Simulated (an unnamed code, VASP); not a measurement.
# Two plane-wave programs on TaSi2

INCAR

```
SYSTEM = TaSi2
ALGO = Normal
EDIFF = 1E-7
EDIFFG = -0.005
ENCUT = 500
GGA = PS
GGA_COMPAT = .FALSE.
IBRION = 2
ISIF = 3
ISMEAR = 0
LASPH = .TRUE.
LCHARG = .FALSE.
LREAL = .FALSE.
LWAVE = .FALSE.
NELM = 120
NELMIN = 4
NSW = 100
PREC = Accurate
SIGMA = 0.1
```

The input KPOINTS:

```
k-points
0
G
  9 9 6
  0 0 0
```

Contents of POSCAR:

```
TaSi2
1.0
    4.7839004637      0.0000000000      0.0000000000
   -2.3919502318      4.1429793307      0.0000000000
    0.0000000000      0.0000000000      6.5700000000
Ta Si
3 6
Direct
    0.5000000000      0.0000000000      0.0000000000
    0.5000000000      0.5000000000      0.6666666667
    0.0000000000      0.5000000000      0.3333333333
    0.1589700000      0.3179400000      0.0000000000
    0.8410300000      0.1589700000      0.6666666667
    0.6820600000      0.8410300000      0.3333333333
    0.8410300000      0.6820600000      0.0000000000
    0.1589700000      0.8410300000      0.6666666667
    0.3179400000      0.1589700000      0.3333333333
```

Input for the unnamed code:

```yaml
crystal:
  lattice:
    - [4.7839004637, 0.0, 0.0]
    - [-2.3919502318, 4.1429793307, 0.0]
    - [0.0, 0.0, 6.57]
  atoms:
    - { symbol: Ta, position: [0.5, 0.0, 0.0] }
    - { symbol: Ta, position: [0.5, 0.5, 0.6666666667] }
    - { symbol: Ta, position: [0.0, 0.5, 0.3333333333] }
    - { symbol: Si, position: [0.15897, 0.31794, 0.0] }
    - { symbol: Si, position: [0.84103, 0.15897, 0.6666666667] }
    - { symbol: Si, position: [0.68206, 0.84103, 0.3333333333] }
    - { symbol: Si, position: [0.84103, 0.68206, 0.0] }
    - { symbol: Si, position: [0.15897, 0.84103, 0.6666666667] }
    - { symbol: Si, position: [0.31794, 0.15897, 0.3333333333] }
basis:
  ecutwfc: 420
kpoints:
  mp_grid: { grid: [9, 9, 6] }
hamiltonian:
  xc: pbesol
  pseudopotentials: { kind: paw, paw: { folder: soft_1 } }
scf:
  occupations: { method: gaussian, width: 0.1 }
output:
  forces: true
  stress: true
  eigenvalues: true
relax:
  adjacent_minimum: "off"
  f_tol: 0.005
  max_steps: 80
  cell: { stress_tol: 0.05 }
```

Alike in both runs: task relaxation of cell and atoms; functional PBEsol; k mesh 9 × 9 × 6; occupations gaussian, width 0.1 eV; no spin polarisation.

```csv
,VASP,unnamed code
version,VASP 6.6.1,unnamed code
potentials or method,"VASP PAW PBE potentials, release 64 (Ta_pv, Si)","scalar-relativistic, plane waves, PAW"
plane-wave cutoff (eV),500,420
valence electrons in the cell,57,63
```

VASP gave:

| Item | Value |
| --- | --- |
| gap on the k mesh at the Fermi level, each at its own relaxed structure (eV) | none |
| relaxed volume (Å³/atom) | 14.32 |
| relaxed length of the cell vector where the two differ most in proportion (Å) | 6.561 |

Which values does the unnamed code return?

gap on the k mesh at the Fermi level, each at its own relaxed structure (eV): none; relaxed volume (Å³/atom): 14.31; relaxed length of the cell vector where the two differ most in proportion (Å): 6.558.

VASP's potentials were made for PBE, not for PBEsol, and the unnamed code warns of the same on its side. A gap of «none» marks a metal or a gap that the smearing closes. VASP's potentials hold 57 valence electrons a cell and the unnamed code's 63, so a difference there can come from the potentials and not from the codes.

Spin-orbit coupling is off throughout.

Run times:

- unnamed code: 29 s of wall time on 4 threads of an Arm Neoverse V2, started by `dft run input.yaml --threads 4 --pin off --max-ram 8192MiB --backend cpu --events-out ev --progress --plain --runs-dir out`.

Each run was timed once on a host shared with other jobs, which can slow it. The unnamed code's time covers its whole relaxation, of 5 steps. The unnamed code was a development build.
